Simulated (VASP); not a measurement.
# Nb3Tl (Pm-3n) in VASP: a series of runs

Nb3Tl is run at these levels: PBE; tasks: single point.

All numbers are computed with VASP 6.6.1; they aren't measurements. Logs are shortened: lines on timing, memory, paths and dates and some standing lists are left out, and cuts for length are marked.

### Step 1. The cell of the first run

The structure is cubic, space group Pm-3n (No. 223). Conventional cell: a = 5.379 Å, b = 5.379 Å, c = 5.379 Å, α = 90.00°, β = 90.00°, γ = 90.00°. Nb (site symmetry -4m2) has 10 Nb at 2.69 to 3.29 Å and 4 Tl at 3.01 Å within 3.5 Å. Tl (site symmetry m-3) has 12 Nb at 3.01 Å within 4.0 Å.

### Step 2. Single point, PBE

INCAR reads:

```
PREC     = Accurate       # precision mode
ENCUT    = 500            # plane-wave cutoff, eV
EDIFF    = 1E-6           # SCF threshold, eV
ISMEAR   = -1             # smearing method
SIGMA    = 0.1            # smearing width, eV
LREAL    = F              # projectors in reciprocal space
LASPH    = T              # aspherical terms in the spheres
NELM     = 120            # most SCF steps
ALGO     = Normal         # electronic algorithm
ISIF     = 2              # what is computed and relaxed
LWAVE    = F              # write WAVECAR
LCHARG   = F              # write CHGCAR
GGA      = PE             # functional
NBANDS   = 62             # bands
GGA_COMPAT= F
```

KPOINTS reads:

```
regular mesh
0
Gamma
  4 4 4
```

POSCAR reads:

```
Nb3Tl
1.0
    5.3788890000      0.0000000000      0.0000000000
    0.0000000000      5.3788890000      0.0000000000
    0.0000000000      0.0000000000      5.3788890000
Nb Tl
6 2
Direct
    0.2500000000      0.0000000000      0.5000000000
    0.5000000000      0.7500000000      0.0000000000
    0.7500000000      0.0000000000      0.5000000000
    0.5000000000      0.2500000000      0.0000000000
    0.0000000000      0.5000000000      0.7500000000
    0.0000000000      0.5000000000      0.2500000000
    0.0000000000      0.0000000000      0.0000000000
    0.5000000000      0.5000000000      0.5000000000
```

Potentials or basis: VASP PAW PBE potentials, release 64 (Nb_sv, Tl_d).

Started as:

```bash
$ cat potpaw_PBE.64/Nb_sv/POTCAR potpaw_PBE.64/Tl_d/POTCAR > POTCAR
$ mpirun -np 1 vasp_std > vasp.out
```

OUTCAR:

```text
PREC = Accurate
   ENCUT = 500
   EDIFF = 1E-6
   ISMEAR = -1
   LREAL = F
   LASPH = T
   NELM = 120
   ISIF = 2
   GGA = PE

 ion  position               nearest neighbor table
   1  0.250  0.000  0.500-   3 2.69   3 2.69   8 3.01   7 3.01   8 3.01   7 3.01
   2  0.500  0.750  0.000-   4 2.69   4 2.69   8 3.01   8 3.01   7 3.01   7 3.01
   3  0.750  0.000  0.500-   1 2.69   1 2.69   8 3.01   7 3.01   8 3.01   7 3.01
   4  0.500  0.250  0.000-   2 2.69   2 2.69   8 3.01   8 3.01   7 3.01   7 3.01
   5  0.000  0.500  0.750-   6 2.69   6 2.69   8 3.01   7 3.01   7 3.01   8 3.01
   6  0.000  0.500  0.250-   5 2.69   5 2.69   8 3.01   7 3.01   7 3.01   8 3.01
   7  0.000  0.000  0.000-   1 3.01   2 3.01   3 3.01   4 3.01   5 3.01   6 3.01   1 3.01   3 3.01
                             5 3.01   6 3.01   2 3.01   4 3.01
   8  0.500  0.500  0.500-   1 3.01   2 3.01   3 3.01   4 3.01   5 3.01   6 3.01   2 3.01   4 3.01
                             1 3.01   3 3.01   5 3.01   6 3.01

  LATTYP: Found a simple cubic cell.
 ALAT       =     5.3788890000

  Lattice vectors:

 A1 = (   5.3788890000,   0.0000000000,   0.0000000000)
 A2 = (   0.0000000000,   5.3788890000,   0.0000000000)
 A3 = (   0.0000000000,   0.0000000000,   5.3788890000)

Analysis of symmetry for initial positions (statically):
=====================================================================
 Subroutine PRICEL returns:
 Original cell was already a primitive cell.

 Routine SETGRP: Setting up the symmetry group for a
 simple cubic supercell.

 Subroutine GETGRP returns: Found 48 space group operations
 (whereof 24 operations were pure point group operations)
 out of a pool of 48 trial point group operations.

The static configuration has the point symmetry T_h .
 The point group associated with its full space group is O_h .

Analysis of symmetry for dynamics (positions and initial velocities):
=====================================================================
 Subroutine PRICEL returns:
 Original cell was already a primitive cell.

 Routine SETGRP: Setting up the symmetry group for a
 simple cubic supercell.

 Subroutine GETGRP returns: Found 48 space group operations
 (whereof 24 operations were pure point group operations)
 out of a pool of 48 trial point group operations.

The dynamic configuration has the point symmetry T_h .
 The point group associated with its full space group is O_h .

 Subroutine INISYM returns: Found 48 space group operations
 (whereof 24 operations are pure point group operations),
 and found     1 'primitive' translations

----------------------------------------------------------------------------------------

                                     Primitive cell

  volume of cell :     155.6244

  direct lattice vectors                    reciprocal lattice vectors
     5.378889000  0.000000000  0.000000000     0.185911998  0.000000000  0.000000000
     0.000000000  5.378889000  0.000000000     0.000000000  0.185911998  0.000000000
     0.000000000  0.000000000  5.378889000     0.000000000  0.000000000  0.185911998

  length of vectors
     5.378889000  5.378889000  5.378889000     0.185911998  0.185911998  0.185911998

  position of ions in fractional coordinates (direct lattice)
     0.250000000  0.000000000  0.500000000
     0.500000000  0.750000000  0.000000000
     0.750000000  0.000000000  0.500000000
     0.500000000  0.250000000  0.000000000
     0.000000000  0.500000000  0.750000000
     0.000000000  0.500000000  0.250000000
     0.000000000  0.000000000  0.000000000
     0.500000000  0.500000000  0.500000000

  ion indices of the primitive-cell ions
   primitive index   ion index
                 1           1
                 2           2
                 3           3
                 4           4
                 5           5
                 6           6
                 7           7
                 8           8

----------------------------------------------------------------------------------------

 KPOINTS: regular mesh

Automatic generation of k-mesh.
 Grid dimensions read from file:
 generate k-points for:    4    4    4

 Generating k-lattice:

  Cartesian coordinates                     Fractional coordinates (reciprocal lattice)
     0.046477999  0.000000000  0.000000000     0.250000000  0.000000000  0.000000000
     0.000000000  0.046477999  0.000000000     0.000000000  0.250000000  0.000000000
     0.000000000  0.000000000  0.046477999     0.000000000  0.000000000  0.250000000

  Length of vectors
     0.046477999  0.046477999  0.046477999

  Shift w.r.t. Gamma in fractional coordinates (k-lattice)
     0.000000000  0.000000000  0.000000000

 Subroutine IBZKPT returns following result:
 ===========================================

 Found     10 irreducible k-points:

 Following reciprocal coordinates:
            Coordinates               Weight
  0.000000  0.000000  0.000000      1.000000
  0.250000  0.000000  0.000000      6.000000
  0.500000  0.000000  0.000000      3.000000
  0.250000  0.250000  0.000000     12.000000
  0.500000  0.250000  0.000000     12.000000
  0.500000  0.500000  0.000000      3.000000
  0.250000  0.250000  0.250000      8.000000
  0.500000  0.250000  0.250000     12.000000
  0.500000  0.500000  0.250000      6.000000
  0.500000  0.500000  0.500000      1.000000
   k-points           NKPTS =     10   k-points in BZ     NKDIM =     10   number of bands    NBANDS=     62
   number of dos      NEDOS =    301   number of ions     NIONS =      8
   total plane-waves  NPLWV =  64000
   dimension x,y,z NGX =    40 NGY =   40 NGZ =   40
   dimension x,y,z NGXF=    80 NGYF=   80 NGZF=   80
   ions per type =               6   2
   NGX,Y,Z   is equivalent  to a cutoff of  12.36, 12.36, 12.36 a.u.
   NGXF,Y,Z  is equivalent  to a cutoff of  24.73, 24.73, 24.73 a.u.
 SYSTEM =  unknown system
   PREC   = accura    normal or accurate (medium, high low for compatibility)
   ISTART =      0    job   : 0-new  1-cont  2-samecut
   ICHARG =      2    charge: 1-file 2-atom 10-const
   ISPIN  =      1    spin polarized calculation?
   LNONCOLLINEAR =      F non collinear calculations
   LSORBIT =      F    spin-orbit coupling
   LASPH  =      T    aspherical Exc in radial PAW
   ENCUT  =  500.0 eV  36.75 Ry    6.06 a.u.   9.81  9.81  9.81*2*pi/ulx,y,z
   NELM   =    120;   NELMIN=  2; NELMDL= -5     # of ELM steps
   EDIFF  = 0.1E-05   stopping-criterion for ELM
   LREAL  =      F    real-space projection
   EDIFFG = 0.1E-04   stopping-criterion for IOM
   NSW    =      0    number of steps for IOM
   IBRION =     -1    ionic relax: 0-MD 1-quasi-New 2-CG
   NFREE  =      0    steps in history (QN), initial steepest desc. (CG)
   ISIF   =      2    stress and relaxation
   ISYM   =      2    0-nonsym 1-usesym 2-fastsym
   POTIM  = 0.5000    time-step for ionic-motion
   TEBEG  =    0.0;   TEEND  =   0.0 temperature during run
   PSTRESS=    0.0 pullay stress
   NELECT =     104.0000    total number of electrons
   NUPDOWN=      -1.0000    fix difference up-down
   EMIN   =  10.00;   EMAX   =-10.00  energy-range for DOS
   EFERMI =   0.00;   METHOD = LEGACY
   ISMEAR =    -1;   SIGMA  =   0.10  broadening in eV -4-tet -1-fermi 0-gaus
   EFERMI_NEDOS =   21; number of points for ismear=-14 and -15
   IALGO  =     38    algorithm
   IMIX   =      4    mixing-type and parameters
     AMIX     =   0.40;   BMIX     =  1.00
     AMIX_MAG =   1.60;   BMIX_MAG =  1.00
  volume/ion in A,a.u.               =      19.45       131.28
  Fermi-wavevector in a.u.,A,eV,Ry     =   1.431287  2.704740 27.872653  2.048582
  Thomas-Fermi vector in A             =   2.551040
   LORBIT       =      0    0 simple, 1 ext, 2 COOP (PROOUT), +10 PAW based schemes
   GGA     = PE    functional components
   LHFCALC =     F    Hartree Fock is set to
   AEXX    =    0.0000 exact exchange contribution
   IVDW    =     0    specifies the selected vdW correction
   LEPSILON=     F    determine dielectric tensor
   LRPA    =     F    only Hartree local field effects (RPA)
 non-spin polarized calculation
  energy-cutoff  :      500.00
  volume of cell :      155.62
 maximum number of plane-waves:      3974
 NGX is ok and might be reduce to    40

 number of electron     104.0000003 magnetization

 Free energy of the ion-electron system (eV)
  ---------------------------------------------------
  ext. energy  EPLUGINS =         0.00000000
  ---------------------------------------------------
  free energy    TOTEN  =       -64.26776172 eV

  energy without entropy =      -63.89100187  energy(sigma->0) =      -64.07938180

 E-fermi :  10.5082     XC(G=0): -12.1526

 val. band max:       10.5054713046   @ k =   0.5000   0.5000   0.2500
 cond. band min:      10.5341933563   @ k =   0.2500   0.0000   0.0000
 fundamental gap:      0.0287220517
 Fermi energy:        10.5081570215

 k-point     1 :       0.0000    0.0000    0.0000
  band No.  band energies     occupation
      1     -44.3016      2.00000
      2     -44.2449      2.00000
      3     -44.2449      2.00000
      4     -44.0614      2.00000
      5     -44.0614      2.00000
      6     -44.0614      2.00000
[... 54 lines left out ...]
     61      14.0815      0.00000
     62      14.0955      0.00000

 k-point     2 :       0.2500    0.0000    0.0000
  band No.  band energies     occupation
      1     -44.2886      2.00000
      2     -44.2511      2.00000
      3     -44.2234      2.00000
      4     -44.0910      2.00000
      5     -44.0614      2.00000
      6     -44.0614      2.00000
[... 54 lines left out ...]
     61      13.6925      0.00000
     62      13.7278      0.00000

 k-point     3 :       0.5000    0.0000    0.0000
  band No.  band energies     occupation
      1     -44.2673      2.00000
      2     -44.2673      2.00000
      3     -44.1603      2.00000
      4     -44.1603      2.00000
      5     -44.0614      2.00000
      6     -44.0614      2.00000
[... 54 lines left out ...]
     61      13.4242      0.00000
     62      13.4390      0.00000

 k-point     4 :       0.2500    0.2500    0.0000
  band No.  band energies     occupation
      1     -44.2760      2.00000
      2     -44.2394      2.00000
      3     -44.2190      2.00000
      4     -44.0938      2.00000
      5     -44.0885      2.00000
      6     -44.0614      2.00000
[... 54 lines left out ...]
     61      13.3405      0.00000
     62      13.4150      0.00000

 k-point     5 :       0.5000    0.2500    0.0000
  band No.  band energies     occupation
      1     -44.2656      2.00000
      2     -44.2389      2.00000
      3     -44.1621      2.00000
      4     -44.1604      2.00000
      5     -44.0909      2.00000
      6     -44.0614      2.00000
[... 54 lines left out ...]
     61      13.2329      0.00000
     62      13.3673      0.00000

 k-point     6 :       0.5000    0.5000    0.0000
  band No.  band energies     occupation
      1     -44.2637      2.00000
      2     -44.1829      2.00000
      3     -44.1639      2.00000
      4     -44.1639      2.00000
      5     -44.1446      2.00000
      6     -44.0614      2.00000
[... 54 lines left out ...]
     61      12.8453      0.00000
     62      12.9439      0.00000

 k-point     7 :       0.2500    0.2500    0.2500
  band No.  band energies     occupation
      1     -44.2577      2.00000
      2     -44.2238      2.00000
      3     -44.2238      2.00000
      4     -44.0931      2.00000
      5     -44.0931      2.00000
      6     -44.0877      2.00000
[... 54 lines left out ...]
     61      13.3027      0.00000
     62      13.3369      0.00000

 k-point     8 :       0.5000    0.2500    0.2500
  band No.  band energies     occupation
      1     -44.2369      2.00000
      2     -44.2369      2.00000
      3     -44.1621      2.00000
      4     -44.1621      2.00000
      5     -44.0913      2.00000
      6     -44.0913      2.00000
[... 54 lines left out ...]
     61      13.0612      0.00000
     62      13.1145      0.00000

 k-point     9 :       0.5000    0.5000    0.2500
  band No.  band energies     occupation
      1     -44.2347      2.00000
      2     -44.1773      2.00000
      3     -44.1639      2.00000
      4     -44.1639      2.00000
      5     -44.1503      2.00000
      6     -44.0917      2.00000
[... 54 lines left out ...]
     61      12.7710      0.00000
     62      12.8181      0.00000

 k-point    10 :       0.5000    0.5000    0.5000
  band No.  band energies     occupation
      1     -44.1638      2.00000
      2     -44.1638      2.00000
      3     -44.1638      2.00000
      4     -44.1638      2.00000
      5     -44.1638      2.00000
      6     -44.1638      2.00000
[... 54 lines left out ...]
     61      12.8193      0.00000
     62      12.8197      0.00000

------------------------ aborting loop because EDIFF is reached ----------------------------------------

  FORCE on cell =-STRESS in cart. coord.  units (eV):
  Direction    XX          YY          ZZ          XY          YZ          ZX
  --------------------------------------------------------------------------------------
  -------------------------------------------------------------------------------------
  Total       -2.8143326     -2.8143326     -2.8143326      0.0000000      0.0000000      0.0000000
  in kB      -28.9739867    -28.9739867    -28.9739867      0.0000000      0.0000000      0.0000000
  external PRESSURE =     -28.9739867 kB  Pullay stress =       0.0000000 kB

 VOLUME and BASIS-vectors are now :
 -----------------------------------------------------------------------------
  energy-cutoff  :      500.00
  volume of cell :      155.62
      direct lattice vectors                 reciprocal lattice vectors
     5.378889000  0.000000000  0.000000000     0.185911998  0.000000000  0.000000000
     0.000000000  5.378889000  0.000000000     0.000000000  0.185911998  0.000000000
     0.000000000  0.000000000  5.378889000     0.000000000  0.000000000  0.185911998

 POSITION                                       TOTAL-FORCE (eV/Angst)
 -----------------------------------------------------------------------------------
      1.34472      0.00000      2.68944         0.000000     -0.000000     -0.000000
      2.68944      4.03417      0.00000        -0.000000     -0.000000      0.000000
      4.03417      0.00000      2.68944        -0.000000      0.000000     -0.000000
      2.68944      1.34472      0.00000         0.000000     -0.000000      0.000000
      0.00000      2.68944      4.03417         0.000000      0.000000     -0.000000
      0.00000      2.68944      1.34472        -0.000000     -0.000000      0.000000
      0.00000      0.00000      0.00000         0.000000     -0.000000     -0.000000
      2.68944      2.68944      2.68944         0.000000     -0.000000     -0.000000
 -----------------------------------------------------------------------------------
    total drift:                                0.000000     -0.000000      0.000000

  FREE ENERGIE OF THE ION-ELECTRON SYSTEM (eV)
  ---------------------------------------------------
  free  energy   TOTEN  =       -64.2677617247 eV

  energy  without entropy=      -63.8910018723  energy(sigma->0) =      -64.07938180
```

Run time: 1.8 min. Hardware: 1 thread of Intel Xeon (Emerald Rapids), shared host; peak memory 0.27 GiB.

Results:

```
Free energy            : -64.2678 eV
Pressure               : -2.9 GPa
Band gap on the k mesh : zero (bands 52 and 53 overlap by 0.57 eV)
```

Caveat: spin-orbit coupling is left out, which moves the levels of the heavy elements.

### Step 3. Single point, PBE

INCAR reads:

```
SYSTEM = Nb3Tl
PREC = Accurate ; ENCUT = 500
EDIFF = 1E-6 ; ISMEAR = -1
SIGMA = 0.1 ; LREAL = .FALSE.
LASPH = .TRUE. ; NELM = 120
ALGO = Normal ; ISIF = 2
LWAVE = .FALSE. ; LCHARG = .TRUE.
GGA = PE ; LELF = .TRUE.
LVHAR = .TRUE. ; NBANDS = 62
GGA_COMPAT = .FALSE.
```

KPOINTS reads:

```
Automatic mesh
0
Gamma
  4 4 4
  0.5 0.5 0.5
```

POSCAR is that of step 2.

Potentials or basis: VASP PAW PBE potentials, release 64 (Nb_sv, Tl_d).

Started as:

```bash
$ cat potpaw_PBE.64/Nb_sv/POTCAR potpaw_PBE.64/Tl_d/POTCAR > POTCAR
$ mpirun -np 1 vasp_std > vasp.out
```

Wall time 47 s (1 thread of Intel Xeon (Emerald Rapids), shared host); peak memory 0.25 GiB.

Results (log left out):

```
Free energy            : -64.2825 eV
Pressure               : -2.6 GPa
Band gap on the k mesh : zero (bands 52 and 53 overlap by 0.13 eV)
```

Levels at points of the mesh, in eV from the Fermi level:
```
           k point  band 49  band 50  band 51  band 52  band 53  band 54
(0.12, 0.12, 0.12)    -1.22    -0.28    -0.24    -0.24     0.05     0.05
```

Caveat: spin-orbit coupling is left out, which moves the levels of the heavy elements.

The gap in the log of VASP goes by the Fermi energy; the results here count the filled bands.